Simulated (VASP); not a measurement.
Write the native input for VASP 6.6.1 that does the following.

- Task: single point
- Functional: PBEsol
- Dispersion: D3(BJ)
- Potentials or basis: VASP PAW PBE potentials, release 64 (Se, Mo_sv, S)
- Cutoff: 400 eV
- k mesh: 12 × 12 × 1
- Occupations: gaussian, width 0.04 eV
- Spin: no spin polarisation
- Dipole correction: yes
- Further INCAR settings: ALGO = Normal; EDIFF = 1e-06; NBANDS = 20; NELMDL = -8

The structure of MoSeS (v_f.b) lies in POSCAR:

```
MoSeS
1.0
    3.1462484848      0.0000000000      0.0000000000
   -1.5731242424      2.7247311145      0.0000000000
    0.0000000000      0.0000000000     24.5200000000
Se Mo S
1 1 1
Direct
    0.0000000000      0.0000000000      0.5559428071
    0.3333333333      0.6666666667      0.6257005672
    0.0000000000      0.0000000000      0.6885903808
```

One way to write it, as run:

INCAR

```
  PREC = Accurate
  ENCUT = 400
  EDIFF = 1E-6
  ISMEAR = 0
  SIGMA = 0.04
  LREAL = False
  LASPH = True
  NELM = 120
  ALGO = Normal
  ISIF = 2
  LWAVE = False
  LCHARG = False
  LDIPOL = True
  IDIPOL = 3
  DIPOL = 0.5 0.5 0.623
  GGA = PS
  IVDW = 12
  NBANDS = 20
  GGA_COMPAT = False
  NELMDL = -8
```

KPOINTS

```
regular mesh
0
Gamma
  12 12 1
```

Potentials or basis: VASP PAW PBE potentials, release 64 (Se, Mo_sv, S).

Command:

```sh
$ cat potpaw_PBE.64/Se/POTCAR potpaw_PBE.64/Mo_sv/POTCAR potpaw_PBE.64/S/POTCAR > POTCAR
$ mpirun -np 1 vasp_std > vasp.out
```

Results of the run:

```yaml
Largest_force: 0.134 eV/Å
Band_gap_on_the_k_mesh: 1.68 eV, indirect (least direct gap 1.91 eV)
Dispersion_energy_per_atom: -0.275 eV
```

Caveat: the PAW data sets were made with another functional, which shifts forces and pressure a little.

Run time: 91 s on 1 thread of AMD EPYC 7R13 Processor (Zen 3), with other jobs on the host, peak memory 0.27 GiB.
